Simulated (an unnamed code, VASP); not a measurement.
## One calculation of TaS2, two programs

```
CELL_PARAMETERS angstrom
3.27423 0.00000 0.00000
-1.63711 2.83557 0.00000
0.00000 0.00000 24.52000
ATOMIC_POSITIONS crystal
S 0.66667 0.33333 0.31578
S 0.66667 0.33333 0.44314
Ta 0.33333 0.66667 0.37960
```

Alike in both runs: task single point; functional PBEsol; dispersion D3(BJ); k mesh 12 × 12 × 1; occupations gaussian, width 0.04 eV; no spin polarisation.

|  | VASP | unnamed code |
| --- | --- | --- |
| version | VASP 6.6.1 | unnamed code |
| potentials or method | VASP PAW PBE potentials, release 64 (S, Ta_pv), cutoff 400 eV | scalar-relativistic, plane waves, PAW |
| valence electrons in the cell | 23 | 25 |

VASP gave:

```
gap on the k mesh at the Fermi level (eV) : none
rms of the force components (eV/Å)        : 0.040
```

Problem. Estimate the unnamed code's values.

Solution. gap on the k mesh at the Fermi level (eV): none; rms of the force components (eV/Å): 0.036.

VASP's potentials were made for PBE, not for PBEsol, and the unnamed code warns of the same on its side. A gap of «none» marks a metal or a gap that the smearing closes. VASP's potentials hold 23 valence electrons a cell and the unnamed code's 25, so a difference there can come from the potentials and not from the codes. The unnamed code's warnings: xc potential rough in thin density.

Spin-orbit coupling is off throughout.

How long it took:

|  | VASP | unnamed code |
| --- | --- | --- |
| wall time | not given | 6.5 s |
| run on | 1 core | 2 threads |
| processor | Intel Xeon 6975P-C (Granite Rapids) | Intel Xeon Platinum 8259CL (Skylake/Cascade Lake) |
| launch command | `mpirun -np 1 vasp_std > vasp.out` | `dft run input.yaml --threads 2 --pin off --max-ram 5120MiB --backend cpu --events-out ev --progress --plain --runs-dir out` |

Each time is that of a single run on a host shared with other jobs, which can slow it. A run may also have computed things that aren't shown. The unnamed code was a development build.
